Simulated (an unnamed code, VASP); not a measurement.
# Ru: VASP beside the unnamed code

```xyz
2
Lattice="2.7186 0.0000 0.0000 -1.3593 2.3544 0.0000 0.0000 0.0000 4.2984" Properties=species:S:1:pos:R:3 pbc="T T T"
Ru    0.0000    1.5696    1.0746
Ru    1.3593    0.7848    3.2238
```

Alike in both runs: functional PBE; k mesh 9 × 9 × 6; occupations gaussian, width 0.1 eV; no spin polarisation.

The unnamed code relaxed the structure, and its values are those at the end. VASP's run is a single point on that final structure, the one shown.

|  | VASP | unnamed code |
| --- | --- | --- |
| version | VASP 6.6.1 | unnamed code |
| potentials or method | VASP PAW PBE potentials, release 64 (Ru_pv) | scalar-relativistic, plane waves, PAW |
| plane-wave cutoff (eV) | 500 | 420 |
| valence electrons in the cell | 28 | 32 |

```tsv
	VASP	unnamed code	unnamed code less VASP
gap on the k mesh at the Fermi level (eV)	none	none	-
pressure (GPa)	-0.1	0.0	+0.07
```

A gap of «none» marks a metal or a gap that the smearing closes. The functional is the same, so the differences come from potentials, cutoffs and numerics. VASP's potentials hold 28 valence electrons a cell and the unnamed code's 32, so a difference there can come from the potentials and not from the codes.

Run times:

- unnamed code: 0.75 s of wall time on 12 threads of an Intel Xeon 6975P-C (Granite Rapids), started by `dft run input.yaml --threads 12 --pin off --max-ram 30720MiB --backend cpu --events-out ev --progress --plain --runs-dir out`.

Each time is that of a single run on a shared host, so it is rough. The unnamed code's time covers its whole relaxation, of 5 steps. The unnamed code was a development build.
